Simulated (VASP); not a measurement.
Wanted: the native input for a VASP 6.6.1 run.

| Property | Result |
| --- | --- |
| Task | single point |
| Functional | PBE |
| Potentials or basis | VASP PAW PBE potentials, release 64 (Sr_sv, Bi_d) |
| Cutoff | 500 eV |
| k mesh | 3 × 3 × 3 |
| Occupations | gaussian, width 0.2 eV |
| Spin | no spin polarisation |
| Dipole correction | no |
| Further INCAR settings | ALGO = Normal; EDIFF = 1e-06; NBANDS = 36 |

The structure of Sr4Bi lies in POSCAR:

```
Sr4Bi
1.0
    6.4832197039      0.0000000000      0.0000000000
    0.0000000000      6.4832197039      0.0000000000
    0.0000000000      0.0000000000      6.4832197039
Sr Bi
4 1
Direct
    0.5000000000      0.0000000000      0.0000000000
    0.0000000000      0.5000000000      0.0000000000
    0.0000000000      0.0000000000      0.5000000000
    0.0000000000      0.0000000000      0.0000000000
    0.5000000000      0.5000000000      0.5000000000
```

The cell was generated, and may not be a known phase.

One way to write it, as run:

INCAR

```
SYSTEM = Sr4Bi
PREC = Accurate
ENCUT = 500
EDIFF = 1E-6
ISMEAR = 0
SIGMA = 0.2
LREAL = .FALSE.
LASPH = .TRUE.
NELM = 120
ALGO = Normal
ISIF = 2
LWAVE = .FALSE.
LCHARG = .TRUE.
GGA = PE
LELF = .TRUE.
LVHAR = .TRUE.
NBANDS = 36
GGA_COMPAT = .FALSE.
```

KPOINTS

```
regular mesh
0
G
  3 3 3
  0 0 0
```

Potentials or basis: VASP PAW PBE potentials, release 64 (Sr_sv, Bi_d).

Launch:

```console
$ cat potpaw_PBE.64/Sr_sv/POTCAR potpaw_PBE.64/Bi_d/POTCAR > POTCAR
$ mpirun -np 1 vasp_std > vasp.out
```

Results of the run:

```yaml
Pressure: 0.3 GPa
Band_gap_on_the_k_mesh: zero (an odd number of electrons rules out a gap without spin polarisation)
```

Caveat: spin-orbit coupling is left out, which moves the levels of the heavy elements.

It used 52 s of CPU time on 1 thread of Intel Xeon 8481C, with other jobs on the host.
